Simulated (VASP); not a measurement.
## Li2V3O8 (a cell with a defect): single point with PBE

Li2V3O8 (a cell with a defect):

```
CELL_PARAMETERS angstrom
-0.05669 3.94499 3.95298
4.11965 -0.08239 3.97868
4.16248 4.01352 -0.12522
ATOMIC_POSITIONS crystal
V 0.00019 0.50506 0.49717
V 0.49775 0.49576 0.99555
V 0.49885 0.00220 0.49666
O 0.26390 0.26229 0.25851
O 0.28688 0.73561 0.73719
O 0.24707 0.26732 0.72024
O 0.74108 0.29139 0.73189
O 0.72385 0.26234 0.26118
O 0.73726 0.73283 0.74195
O 0.25371 0.71473 0.26512
O 0.75003 0.72283 0.28951
Li 0.12553 0.13051 0.11954
Li 0.87089 0.87180 0.87330
```

```
Program             : VASP 6.6.1
Task                : single point
Functional          : PBE
Potentials or basis : VASP PAW PBE potentials, release 64 (V_sv, O, Li_sv)
Cutoff              : 520 eV
k mesh              : 4 × 4 × 4, shifted
Occupations         : fermi-dirac, width 0.0349 eV
Spin                : collinear spin, ferrimagnetic start
Starting moments    : [2.0, 2.0, -2.0, 0.0, 0.0, 0.0, 0.0, 0.0, 0.0, 0.0, 0.0, 0.0, 0.0] μB
```

```json
{
 "Largest force": "2.521 eV/Å",
 "Band gap on the k mesh": "zero (filled and empty bands overlap)",
 "Net moment": "0.97 μB per cell",
 "Site moments": "V +0.16, +0.37, +0.53; O -0.01, -0.03, -0.02, -0.04 (each value once); Li -0.00, +0.00 μB",
 "Valence electrons inside the program's atomic spheres": "V 11.56, 11.44, 11.40; O 5.07, 4.98, 4.96, 4.97, 4.95, 5.06 (each value once); Li 2.09, 2.08"
}
```

Forces in eV/Å, atoms in the order of the input:
```
V    0.287  0.223  0.552
V   -0.574  0.016  0.408
V    0.310  0.501  0.483
O   -0.052 -0.163 -0.454
O    1.119  0.805  0.873
O   -1.939 -0.720 -0.714
O    1.520  1.226 -0.048
O   -0.957 -1.353 -1.899
O    0.036  0.097  0.595
O   -1.289 -0.910 -0.826
O    1.499  0.127  1.017
Li  -0.354 -0.080 -0.216
Li   0.393  0.233  0.229
```

Levels at points of the mesh, in eV from the Fermi level:
Spin up:
```tsv
k point	band 43	band 44	band 45	band 46	band 47	band 48	band 49	band 50	band 51	band 52
(0.12, 0.00, 0.00)	-1.59	-1.29	-1.14	-0.98	-0.46	-0.36	0.40	0.47	0.55	0.71
```
Spin down:
```tsv
k point	band 42	band 43	band 44	band 45	band 46	band 47	band 48	band 49	band 50	band 51
(0.12, 0.00, 0.00)	-2.11	-1.51	-1.32	-1.13	-1.00	0.04	0.08	0.82	0.88	0.92
```

It took 9.8 min on 1 thread of Intel(R) Xeon(R) 6975P-C (Granite Rapids) (shared host), peak memory 0.6 GiB.

Caveat: a moment this small can come from the mesh or the smearing; semilocal functionals often make such compounds metallic where correlation or magnetic order opens a gap, which also shifts bond lengths. With open d or f shells a metallic result of PBE can be an artefact of self-interaction; +U or a hybrid may open a gap.
